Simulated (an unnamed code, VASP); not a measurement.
## CsCl in VASP and in the unnamed code

File INCAR:

```
SYSTEM = CsCl
ALGO = Normal
EDIFF = 1E-6
ENCUT = 500
GGA = PE
GGA_COMPAT = .FALSE.
ISIF = 2
ISMEAR = 0
LASPH = .TRUE.
LCHARG = .FALSE.
LREAL = .FALSE.
LWAVE = .FALSE.
NBANDS = 15
NELM = 120
PREC = Accurate
SIGMA = 0.1
```

The input KPOINTS:

```
k-points
0
G
  6 6 6
  0 0 0
```

File POSCAR:

```
CsCl
1.0
    0.0000000000      3.2305534251      3.2305534251
    3.2305534251      0.0000000000      3.2305534251
    3.2305534251      3.2305534251      0.0000000000
Cs Cl
1 1
Direct
    0.0000000000      0.0000000000      0.0000000000
    0.5000000000      0.5000000000      0.5000000000
```

Input for the unnamed code:

```yaml
crystal:
  lattice:
    - [0.0, 3.2305534251, 3.2305534251]
    - [3.2305534251, 0.0, 3.2305534251]
    - [3.2305534251, 3.2305534251, 0.0]
  atoms:
    - { symbol: Cs, position: [0.0, 0.0, 0.0] }
    - { symbol: Cl, position: [0.5, 0.5, 0.5] }
basis:
  ecutwfc: 420
kpoints:
  mp_grid: { grid: [6, 6, 6] }
hamiltonian:
  xc: pbe
scf:
  occupations: { method: gaussian, width: 0.1 }
output:
  forces: true
  stress: true
  eigenvalues: true
```

Alike in both runs: task single point; functional PBE; k mesh 6 × 6 × 6; occupations gaussian, width 0.1 eV; no spin polarisation.

|  | VASP | unnamed code |
| --- | --- | --- |
| version | VASP 6.6.1 | unnamed code |
| potentials or method | VASP PAW PBE potentials, release 64 (Cs_sv, Cl), cutoff 500 eV | scalar-relativistic, plane waves, PAW |
| valence electrons in the cell | 16 | 16 |

```tsv
	VASP	unnamed code	unnamed code less VASP
gap on the k mesh at the Fermi level (eV)	4.89	4.90	+0.006
least direct gap on the mesh (eV)	4.89	4.90	+0.006
pressure (GPa)	6.8	6.7	-0.07
```

Neither program's run includes spin-orbit coupling.

Run times:

- unnamed code: 3 s of wall time on 1 thread (processor not recorded), started by `dft run input.yaml --threads 1 --pin off --max-ram 1331MiB --backend cpu --events-out ev --progress --plain --runs-dir out`.

Each run was timed once on a shared host, so it is rough. A time includes anything else that the run computed. The unnamed code was a development build.
